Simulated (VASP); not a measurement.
**AlN: single point with r2SCAN**

The system is AlN, a slab with vacuum.

```
CELL_PARAMETERS angstrom
3.01000 0.00000 0.00000
-1.50500 2.60674 0.00000
0.00000 0.00000 28.00000
ATOMIC_POSITIONS crystal
Al 0.33333 0.66667 0.50511
N 0.66667 0.33333 0.49489
```

| Quantity | Value |
| --- | --- |
| Program | VASP 6.6.1 |
| Task | single point |
| Functional | r2SCAN |
| Potentials or basis | VASP PAW PBE potentials, release 64 (Al, N) |
| Cutoff | 580 eV |
| k mesh | 9 × 9 × 1 |
| Occupations | gaussian, width 0.02 eV |
| Spin | no spin polarisation |

```
Largest force          : 1.636 eV/Å
Band gap on the k mesh : 2.84 eV (least direct gap 3.22 eV)
```

Forces in eV/Å, atoms in the order of the input:
```
Al   0.000  0.000 -1.636
N    0.000  0.000  1.636
```

Levels at points of the mesh, in eV from the valence-band top:
| k point | band 1 | band 2 | band 3 | band 4 | band 5 | band 6 | band 7 | band 8 | band 9 |
| --- | --- | --- | --- | --- | --- | --- | --- | --- | --- |
| (0.00, 0.00, 0.00) | -14.70 | -2.69 | -0.38 | -0.38 | 2.84 | 4.72 | 5.26 | 6.10 | 6.77 |

Run time: 4.3 min on 1 thread of Intel Xeon 8481C, with other jobs on the host, peak memory 0.4 GiB.

Caveat: the PAW data sets were made with another functional, which shifts forces and pressure a little.
